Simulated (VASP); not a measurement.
# TiH5 (F-43m) in VASP: notebook

The runs below take TiH5 through single point, with PBE.

Everything below comes from runs of VASP 6.6.1. Logs are shortened: lines on timing, memory, paths and dates and some standing lists are left out, and cuts for length are marked.

**1. The cell of the first run**

It takes space group F-43m (No. 216, cubic). The conventional cell has a = 4.860 Å, b = 4.860 Å, c = 4.860 Å, α = 90.00°, β = 90.00°, γ = 90.00°. Ti (site symmetry -43m) has 16 H at 2.01 to 2.10 Å within 2.7 Å. H (site symmetry -43m) has 12 H at 2.02 Å and 4 Ti at 2.10 Å within 2.7 Å. Within 2.3 Å of H (site symmetry 3m) lie 9 H at 1.69 to 2.02 Å and 3 Ti at 2.01 Å.

The cell was generated, and may not be a known phase.

**2. Single point, PBE**

File INCAR:

```
SYSTEM = TiH5
PREC = Accurate ; ENCUT = 500
EDIFF = 1E-6 ; ISMEAR = 0
SIGMA = 0.1 ; LREAL = .FALSE.
LASPH = .TRUE. ; NELM = 120
ALGO = Normal ; ISIF = 2
LWAVE = .FALSE. ; LCHARG = .FALSE.
GGA = PE ; NBANDS = 18
GGA_COMPAT = .FALSE.
```

File KPOINTS:

```
Automatic mesh
0
G
  6 6 6
  0 0 0
```

File POSCAR:

```
TiH5
1.0
    0.0000000000      2.4297988358      2.4297988358
    2.4297988358      0.0000000000      2.4297988358
    2.4297988358      2.4297988358      0.0000000000
Ti H
1 5
Direct
    0.0000000000      0.0000000000      0.0000000000
    0.7500000000      0.7500000000      0.7500000000
    0.3732592300      0.3732592300      0.8802223100
    0.3732592300      0.8802223100      0.3732592300
    0.3732592300      0.3732592300      0.3732592300
    0.8802223100      0.3732592300      0.3732592300
```

Potentials or basis: VASP PAW PBE potentials, release 64 (Ti_sv, H).

Started as:

```console
$ cat potpaw_PBE.64/Ti_sv/POTCAR potpaw_PBE.64/H/POTCAR > POTCAR
$ mpirun -np 1 vasp_std > vasp.out
```

OUTCAR:

```text
SYSTEM = TiH5
   PREC = Accurate
   ENCUT = 500
   EDIFF = 1E-6
   ISMEAR = 0
   LREAL = .FALSE.
   LASPH = .TRUE.
   NELM = 120
   ISIF = 2
   GGA = PE

 ion  position               nearest neighbor table
   1  0.000  0.000  0.000-
   2  0.750  0.750  0.750-
   3  0.373  0.373  0.880-
   4  0.373  0.880  0.373-
   5  0.373  0.373  0.373-
   6  0.880  0.373  0.373-

  LATTYP: Found a face centered cubic cell.
 ALAT       =     4.8595976716

  Lattice vectors:

 A1 = (   0.0000000000,   2.4297988358,   2.4297988358)
 A2 = (   2.4297988358,   0.0000000000,   2.4297988358)
 A3 = (   2.4297988358,   2.4297988358,   0.0000000000)

Analysis of symmetry for initial positions (statically):
=====================================================================
 Subroutine PRICEL returns:
 Original cell was already a primitive cell.

 Routine SETGRP: Setting up the symmetry group for a
 face centered cubic supercell.

 Subroutine GETGRP returns: Found 24 space group operations
 (whereof 24 operations were pure point group operations)
 out of a pool of 48 trial point group operations.

The static configuration has the point symmetry T_d .

Analysis of symmetry for dynamics (positions and initial velocities):
=====================================================================
 Subroutine PRICEL returns:
 Original cell was already a primitive cell.

 Routine SETGRP: Setting up the symmetry group for a
 face centered cubic supercell.

 Subroutine GETGRP returns: Found 24 space group operations
 (whereof 24 operations were pure point group operations)
 out of a pool of 48 trial point group operations.

The dynamic configuration has the point symmetry T_d .

 Subroutine INISYM returns: Found 24 space group operations
 (whereof 24 operations are pure point group operations),
 and found     1 'primitive' translations

----------------------------------------------------------------------------------------

                                     Primitive cell

  volume of cell :      28.6907

  direct lattice vectors                    reciprocal lattice vectors
     0.000000000  2.429798836  2.429798836    -0.205778352  0.205778352  0.205778352
     2.429798836  0.000000000  2.429798836     0.205778352 -0.205778352  0.205778352
     2.429798836  2.429798836  0.000000000     0.205778352  0.205778352 -0.205778352

  length of vectors
     3.436254467  3.436254467  3.436254467     0.356418561  0.356418561  0.356418561

  position of ions in fractional coordinates (direct lattice)
     0.000000000  0.000000000  0.000000000
     0.750000000  0.750000000  0.750000000
     0.373259230  0.373259230  0.880222310
     0.373259230  0.880222310  0.373259230
     0.373259230  0.373259230  0.373259230
     0.880222310  0.373259230  0.373259230

  ion indices of the primitive-cell ions
   primitive index   ion index
                 1           1
                 2           2
                 3           3
                 4           4
                 5           5
                 6           6

----------------------------------------------------------------------------------------

 KPOINTS: Automatic mesh

Automatic generation of k-mesh.
 Grid dimensions read from file:
 generate k-points for:    6    6    6

 Generating k-lattice:

  Cartesian coordinates                     Fractional coordinates (reciprocal lattice)
    -0.034296392  0.034296392  0.034296392     0.166666667  0.000000000  0.000000000
     0.034296392 -0.034296392  0.034296392     0.000000000  0.166666667  0.000000000
     0.034296392  0.034296392 -0.034296392     0.000000000  0.000000000  0.166666667

  Length of vectors
     0.059403093  0.059403093  0.059403093

  Shift w.r.t. Gamma in fractional coordinates (k-lattice)
     0.000000000  0.000000000  0.000000000

 Subroutine IBZKPT returns following result:
 ===========================================

 Found     16 irreducible k-points:

 Following reciprocal coordinates:
            Coordinates               Weight
  0.000000  0.000000  0.000000      1.000000
  0.166667  0.000000  0.000000      8.000000
  0.333333  0.000000  0.000000      8.000000
  0.500000  0.000000  0.000000      4.000000
  0.166667  0.166667  0.000000      6.000000
  0.333333  0.166667  0.000000     24.000000
[... 8 lines left out ...]
 -0.333333  0.333333  0.166667     24.000000
 -0.333333  0.500000  0.166667     12.000000
   k-points           NKPTS =     16   k-points in BZ     NKDIM =     16   number of bands    NBANDS=     18
   number of dos      NEDOS =    301   number of ions     NIONS =      6
   total plane-waves  NPLWV =  21952
   dimension x,y,z NGX =    28 NGY =   28 NGZ =   28
   dimension x,y,z NGXF=    56 NGYF=   56 NGZF=   56
   ions per type =               1   5
   NGX,Y,Z   is equivalent  to a cutoff of  13.55, 13.55, 13.55 a.u.
   NGXF,Y,Z  is equivalent  to a cutoff of  27.09, 27.09, 27.09 a.u.
 SYSTEM =  TiH5
   PREC   = accura    normal or accurate (medium, high low for compatibility)
   ISTART =      0    job   : 0-new  1-cont  2-samecut
   ICHARG =      2    charge: 1-file 2-atom 10-const
   ISPIN  =      1    spin polarized calculation?
   LNONCOLLINEAR =      F non collinear calculations
   LSORBIT =      F    spin-orbit coupling
   LASPH  =      T    aspherical Exc in radial PAW
   ENCUT  =  500.0 eV  36.75 Ry    6.06 a.u.   6.27  6.27  6.27*2*pi/ulx,y,z
   NELM   =    120;   NELMIN=  2; NELMDL= -5     # of ELM steps
   EDIFF  = 0.1E-05   stopping-criterion for ELM
   LREAL  =      F    real-space projection
[... 7 lines left out ...]
   TEBEG  =    0.0;   TEEND  =   0.0 temperature during run
   PSTRESS=    0.0 pullay stress
   NELECT =      17.0000    total number of electrons
   NUPDOWN=      -1.0000    fix difference up-down
   EMIN   =  10.00;   EMAX   =-10.00  energy-range for DOS
   EFERMI =   0.00;   METHOD = LEGACY
   ISMEAR =     0;   SIGMA  =   0.10  broadening in eV -4-tet -1-fermi 0-gaus
   EFERMI_NEDOS =   21; number of points for ismear=-14 and -15
   IALGO  =     38    algorithm
   IMIX   =      4    mixing-type and parameters
     AMIX     =   0.40;   BMIX     =  1.00
     AMIX_MAG =   1.60;   BMIX_MAG =  1.00
  volume/ion in A,a.u.               =       4.78        32.27
  Fermi-wavevector in a.u.,A,eV,Ry     =   1.375026  2.598422 25.724477  1.890696
  Thomas-Fermi vector in A             =   2.500399
   LORBIT       =      0    0 simple, 1 ext, 2 COOP (PROOUT), +10 PAW based schemes
   GGA     = PE    functional components
   LHFCALC =     F    Hartree Fock is set to
   AEXX    =    0.0000 exact exchange contribution
   IVDW    =     0    specifies the selected vdW correction
   LEPSILON=     F    determine dielectric tensor
   LRPA    =     F    only Hartree local field effects (RPA)
 non-spin polarized calculation
 Gauss-broadening in eV      SIGMA  =   0.10
  energy-cutoff  :      500.00
  volume of cell :       28.69
 maximum number of plane-waves:       745
 NGX is ok and might be reduce to    28

 number of electron      16.9999997 magnetization

 Free energy of the ion-electron system (eV)
  ---------------------------------------------------
  ext. energy  EPLUGINS =         0.00000000
  ---------------------------------------------------
  free energy    TOTEN  =       -22.77232809 eV

  energy without entropy =      -22.76334847  energy(sigma->0) =      -22.76783828

 E-fermi :   6.8660     XC(G=0): -11.7564

 val. band max:        6.8654172821   @ k =   0.5000   0.0000   0.0000
 cond. band min:       6.9502151486   @ k =  -0.3333   0.5000   0.1667
 fundamental gap:      0.0847978665
 Fermi energy:         6.8659685263

 k-point     1 :       0.0000    0.0000    0.0000
  band No.  band energies     occupation
      1     -50.5061      2.00000
      2     -26.7062      2.00000
      3     -26.7062      2.00000
      4     -26.7062      2.00000
      5      -6.1438      2.00000
      6       5.1036      2.00000
[... 10 lines left out ...]
     17      19.4392      0.00000
     18      19.4392      0.00000

 k-point     2 :       0.1667    0.0000    0.0000
  band No.  band energies     occupation
      1     -50.5014      2.00000
      2     -26.7528      2.00000
      3     -26.7117      2.00000
      4     -26.7117      2.00000
      5      -5.5966      2.00000
      6       3.2657      2.00000
[... 10 lines left out ...]
     17      18.9275      0.00000
     18      20.2219      0.00000

 k-point     3 :       0.3333    0.0000    0.0000
  band No.  band energies     occupation
      1     -50.4921      2.00000
      2     -26.8444      2.00000
      3     -26.7226      2.00000
      4     -26.7226      2.00000
      5      -4.0890      2.00000
      6       0.7405      2.00000
[... 10 lines left out ...]
     17      17.5027      0.00000
     18      23.6250      0.00000

 k-point     4 :       0.5000    0.0000    0.0000
  band No.  band energies     occupation
      1     -50.4874      2.00000
      2     -26.8894      2.00000
      3     -26.7279      2.00000
      4     -26.7279      2.00000
      5      -2.3457      2.00000
      6      -1.3148      2.00000
[... 207 lines left out ...]
      4     -26.7435      2.00000
      5      -2.9202      2.00000
      6       0.8180      2.00000
[... 10 lines left out ...]
     17      20.8913      0.00000
     18      22.5752      0.00000

 k-point    15 :      -0.3333    0.3333    0.1667
  band No.  band energies     occupation
      1     -50.4828      2.00000
      2     -26.8461      2.00000
      3     -26.7986      2.00000
      4     -26.7533      2.00000
      5      -1.5201      2.00000
      6      -0.4036      2.00000
[... 10 lines left out ...]
     17      21.3196      0.00000
     18      23.4304      0.00000

 k-point    16 :      -0.3333    0.5000    0.1667
  band No.  band energies     occupation
      1     -50.4813      2.00000
      2     -26.8497      2.00000
      3     -26.7951      2.00000
      4     -26.7700      2.00000
      5      -0.7888      2.00000
      6      -0.6626      2.00000
[... 10 lines left out ...]
     17      20.4330      0.00000
     18      24.8504      0.00000

------------------------ aborting loop because EDIFF is reached ----------------------------------------

  FORCE on cell =-STRESS in cart. coord.  units (eV):
  Direction    XX          YY          ZZ          XY          YZ          ZX
  --------------------------------------------------------------------------------------
  -------------------------------------------------------------------------------------
  Total       -0.1005126     -0.1005126     -0.1005126     -0.0000000      0.0000000     -0.0000000
  in kB       -5.6129357     -5.6129357     -5.6129357     -0.0000000      0.0000000     -0.0000000
  external PRESSURE =      -5.6129357 kB  Pullay stress =       0.0000000 kB

 VOLUME and BASIS-vectors are now :
 -----------------------------------------------------------------------------
  energy-cutoff  :      500.00
  volume of cell :       28.69
      direct lattice vectors                 reciprocal lattice vectors
     0.000000000  2.429798836  2.429798836    -0.205778352  0.205778352  0.205778352
     2.429798836  0.000000000  2.429798836     0.205778352 -0.205778352  0.205778352
     2.429798836  2.429798836  0.000000000     0.205778352  0.205778352 -0.205778352

 POSITION                                       TOTAL-FORCE (eV/Angst)
 -----------------------------------------------------------------------------------
      0.00000      0.00000      0.00000         0.000000      0.000000      0.000000
      3.64470      3.64470      3.64470         0.000000      0.000000      0.000000
      3.04571      3.04571      1.81389        -0.009587     -0.009587      0.009587
      3.04571      1.81389      3.04571        -0.009587      0.009587     -0.009587
      1.81389      1.81389      1.81389         0.009587      0.009587      0.009587
      1.81389      3.04571      3.04571         0.009587     -0.009587     -0.009587
 -----------------------------------------------------------------------------------
    total drift:                                0.000000      0.000000      0.000000

  FREE ENERGIE OF THE ION-ELECTRON SYSTEM (eV)
  ---------------------------------------------------
  free  energy   TOTEN  =       -22.7723280928 eV

  energy  without entropy=      -22.7633484721  energy(sigma->0) =      -22.76783828
```

It took 9.3 s on 1 thread of Intel Xeon Platinum 8375C at 2.90GHz (Ice Lake), shared host; peak memory 0.15 GiB.

Results:

| Quantity | Value |
| --- | --- |
| Free energy | -22.7723 eV |
| Pressure | -0.6 GPa |
| Largest force | 0.017 eV/Å |
| Band gap on the k mesh | zero (an odd number of electrons rules out a gap without spin polarisation) |

Forces in eV/Å, atoms in the order of the input:
```
Ti   0.000  0.000  0.000
H    0.000  0.000  0.000
H   -0.010 -0.010  0.010
H   -0.010  0.010 -0.010
H    0.010  0.010  0.010
H    0.010 -0.010 -0.010
```

Levels at points of the mesh, in eV from the Fermi level:
```tsv
k point	band 6	band 7	band 8	band 9	band 10	band 11	band 12	band 13
(0.00, 0.00, 0.00)	-1.76	-1.76	-1.76	-0.18	0.60	0.60	3.81	3.81
(0.50, 0.00, 0.00)	-8.18	-2.52	-2.52	0.00	1.40	1.40	2.76	5.18
(0.50, 0.50, 0.00)	-7.65	-5.53	-0.65	-0.65	1.39	1.70	1.70	3.51
```

Caveat: the k points lie up to 0.37 Å⁻¹ apart, too coarse for converged energies and pressures of a metal; an odd number of electrons without spin polarisation forces a metal; a magnetic or distorted state may lie lower.

**3. Single point, PBE**

This run uses another cell than the first one, of 8.69 Å³/atom.

File INCAR:

```
SYSTEM = TiH5
ALGO = Normal
EDIFF = 1E-6
ENCUT = 500
GGA = PE
GGA_COMPAT = .FALSE.
ISIF = 2
ISMEAR = 0
LASPH = .TRUE.
LCHARG = .FALSE.
LREAL = .FALSE.
LWAVE = .FALSE.
NBANDS = 18
NELM = 120
PREC = Accurate
SIGMA = 0.1
```

File KPOINTS:

```
k-points
0
G
  6 6 6
  0 0 0
```

File POSCAR:

```
TiH5
1.0
    0.0000000000      2.9647580000      2.9647580000
    2.9647580000      0.0000000000      2.9647580000
    2.9647580000      2.9647580000      0.0000000000
Ti H
1 5
Direct
    0.0000000000      0.0000000000      0.0000000000
    0.7500000000      0.7500000000      0.7500000000
    0.3758891600      0.3758891600      0.8723325100
    0.3758891600      0.8723325100      0.3758891600
    0.3758891600      0.3758891600      0.3758891600
    0.8723325100      0.3758891600      0.3758891600
```

Potentials or basis: VASP PAW PBE potentials, release 64 (Ti_sv, H).

Started as:

```console
$ cat potpaw_PBE.64/Ti_sv/POTCAR potpaw_PBE.64/H/POTCAR > POTCAR
$ mpirun -np 1 vasp_std > vasp.out
```

OUTCAR:

```text
SYSTEM = TiH5
   EDIFF = 1E-6
   ENCUT = 500
   GGA = PE
   ISIF = 2
   ISMEAR = 0
   LASPH = .TRUE.
   LREAL = .FALSE.
   NELM = 120
   PREC = Accurate

 ion  position               nearest neighbor table
   1  0.000  0.000  0.000-
   2  0.750  0.750  0.750-
   3  0.376  0.376  0.872-
   4  0.376  0.872  0.376-
   5  0.376  0.376  0.376-
   6  0.872  0.376  0.376-

  LATTYP: Found a face centered cubic cell.
[... 529 lines left out ...]
  --------------------------------------------------------------------------------------
  -------------------------------------------------------------------------------------
  Total       -8.9660466     -8.9660466     -8.9660466      0.0000000      0.0000000      0.0000000
  in kB     -275.6219681   -275.6219681   -275.6219681      0.0000000      0.0000000      0.0000000
  external PRESSURE =    -275.6219681 kB  Pullay stress =       0.0000000 kB

 VOLUME and BASIS-vectors are now :
 -----------------------------------------------------------------------------
  energy-cutoff  :      500.00
  volume of cell :       52.12
      direct lattice vectors                 reciprocal lattice vectors
     0.000000000  2.964758000  2.964758000    -0.168647829  0.168647829  0.168647829
     2.964758000  0.000000000  2.964758000     0.168647829 -0.168647829  0.168647829
     2.964758000  2.964758000  0.000000000     0.168647829  0.168647829 -0.168647829

 POSITION                                       TOTAL-FORCE (eV/Angst)
 -----------------------------------------------------------------------------------
      0.00000      0.00000      0.00000        -0.000000      0.000000     -0.000000
      4.44714      4.44714      4.44714        -0.000000      0.000000     -0.000000
      3.70068      3.70068      2.22884         0.144047      0.144047     -0.144047
      3.70068      2.22884      3.70068         0.144047     -0.144047      0.144047
      2.22884      2.22884      2.22884        -0.144047     -0.144047     -0.144047
      2.22884      3.70068      3.70068        -0.144047      0.144047      0.144047
 -----------------------------------------------------------------------------------
    total drift:                                0.000002      0.000002      0.000002

  FREE ENERGIE OF THE ION-ELECTRON SYSTEM (eV)
  ---------------------------------------------------
  free  energy   TOTEN  =       -19.5694360015 eV

  energy  without entropy=      -19.5490891249  energy(sigma->0) =      -19.55926256
```

OSZICAR:

```text
N       E                     dE             d eps       ncg     rms          rms(c)
DAV:   1     0.102782664919E+03    0.10278E+03   -0.73658E+03   576   0.857E+02
DAV:   2    -0.179993732268E+02   -0.12078E+03   -0.11615E+03   612   0.250E+02
DAV:   3    -0.253644989523E+02   -0.73651E+01   -0.72436E+01   842   0.622E+01
DAV:   4    -0.255120437520E+02   -0.14754E+00   -0.14730E+00   702   0.838E+00
DAV:   5    -0.255152856351E+02   -0.32419E-02   -0.32416E-02   740   0.112E+00    0.128E+01
DAV:   6    -0.218131779600E+02    0.37021E+01   -0.21162E+01   628   0.358E+01    0.136E+01
DAV:   7    -0.203912104648E+02    0.14220E+01   -0.15383E+01   610   0.303E+01    0.585E+00
DAV:   8    -0.196134393995E+02    0.77777E+00   -0.10253E+00   622   0.748E+00    0.163E+00
DAV:   9    -0.196161494143E+02   -0.27100E-02   -0.34287E-02   716   0.144E+00    0.161E+00
DAV:  10    -0.195704461813E+02    0.45703E-01   -0.79475E-02   742   0.190E+00    0.272E-01
DAV:  11    -0.195696868738E+02    0.75931E-03   -0.10010E-02   794   0.537E-01    0.175E-01
DAV:  12    -0.195695128106E+02    0.17406E-03   -0.56991E-04   646   0.223E-01    0.105E-01
DAV:  13    -0.195695085673E+02    0.42433E-05   -0.50489E-05   652   0.525E-02    0.815E-02
DAV:  14    -0.195694383521E+02    0.70215E-04   -0.14827E-04   812   0.110E-01    0.143E-02
DAV:  15    -0.195694360201E+02    0.23321E-05   -0.18016E-05   702   0.307E-02    0.409E-03
DAV:  16    -0.195694360015E+02    0.18528E-07   -0.70501E-07   434   0.777E-03
   1 F= -.19569436E+02 E0= -.19559263E+02  d E =-.203469E-01
```

Run time: 12 s. Hardware: 1 thread of Intel Xeon Platinum 8375C at 2.90GHz (Ice Lake), shared host; peak memory 0.17 GiB.

What came out:

```
Free energy            : -19.5694 eV
Pressure               : -27.6 GPa
Largest force          : 0.249 eV/Å
Band gap on the k mesh : zero (an odd number of electrons rules out a gap without spin polarisation)
```

Forces on the atoms (eV/Å):
```
Ti   0.000  0.000  0.000
H    0.000  0.000  0.000
H    0.144  0.144 -0.144
H    0.144 -0.144  0.144
H   -0.144 -0.144 -0.144
H   -0.144  0.144  0.144
```

Levels at points of the mesh, in eV from the Fermi level:
| k point | band 6 | band 7 | band 8 | band 9 | band 10 | band 11 |
| --- | --- | --- | --- | --- | --- | --- |
| (0.00, 0.00, 0.00) | -0.79 | -0.79 | -0.79 | -0.04 | 0.33 | 0.33 |
| (0.50, 0.00, 0.00) | -5.03 | -1.25 | -1.25 | 0.03 | 0.63 | 0.63 |
| (0.50, 0.50, 0.00) | -4.79 | -3.00 | -0.42 | -0.42 | 0.61 | 0.76 |

Caveat: the cell stands under tension; an odd number of electrons without spin polarisation forces a metal; a magnetic or distorted state may lie lower.

The gap in the log of VASP goes by the Fermi energy; the results here count the filled bands.